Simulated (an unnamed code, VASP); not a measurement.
# One calculation of MgO, two programs

The input POSCAR:

```
MgO
1.0
    2.9893504961      0.0000000000      0.0000000000
   -1.4946747393      2.5888536507      0.0000000000
    0.0000000000      0.0000000000      2.7264960793
Mg O
1 1
Direct
    0.0000000000      0.0000000000      0.0000000000
    0.3333333333      0.6666666667      0.5000000000
```

Contents of INCAR.step1:

```
SYSTEM = MgO
ALGO = Normal
EDIFF = 1E-5
ENCUT = 920
GGA = PE
GGA_COMPAT = .FALSE.
ISMEAR = 0
LASPH = .TRUE.
LCHARG = .FALSE.
LREAL = .FALSE.
LWAVE = .TRUE.
NBANDS = 15
NELM = 120
PREC = Accurate
SIGMA = 0.01
```

INCAR.step2

```
SYSTEM = MgO
ALGO = Normal
EDIFF = 1E-6
ENCUT = 920
GGA_COMPAT = .FALSE.
ISIF = 2
ISMEAR = 0
ISTART = 1
LASPH = .TRUE.
LCHARG = .FALSE.
LMIXTAU = .TRUE.
LREAL = .FALSE.
LWAVE = .FALSE.
METAGGA = R2SCAN
NBANDS = 15
NELM = 120
PREC = Accurate
SIGMA = 0.01
```

The input KPOINTS:

```
k-points
0
G
  12 12 8
  0 0 0
```

Input for the unnamed code:

```yaml
crystal:
  lattice:
    - [2.9893504961043433, 0.0, 0.0]
    - [-1.4946747393167854, 2.5888536506847255, 0.0]
    - [0.0, 0.0, 2.726496079299939]
  atoms:
    - { symbol: Mg, position: [0.0, 0.0, 0.0] }
    - { symbol: O, position: [0.3333333333333333, 0.6666666666666666, 0.5] }
basis:
  ecutwfc: 550.0
kpoints:
  mp_grid:
    grid: [12, 12, 8]
hamiltonian:
  xc: r2scan
  pseudopotentials:
    kind: paw
scf:
  occupations:
    method: fixed
output:
  stress: true
```

Alike in both runs: task single point; functional r2SCAN; k mesh 12 × 12 × 8; no spin polarisation.

```csv
,VASP,unnamed code
version,VASP 6.6.1,unnamed code
potentials or method,"VASP PAW PBE potentials, release 64 (Mg_sv, O), cutoff 920 eV","plane waves, PAW"
occupations,"gaussian, width 0.01 eV",fixed
valence electrons in the cell,16,16
```

VASP gave:

| Item | Value |
| --- | --- |
| pressure (GPa) | -11.1 |
| traceless stress, the component that is largest in VASP (GPa) | -1.69 |

Problem. Estimate the unnamed code's values.

Solution. Pressure (GPa): -11.4; traceless stress, the component that is largest in VASP (GPa): -1.59.

VASP's potentials were made for PBE, not for r2SCAN.
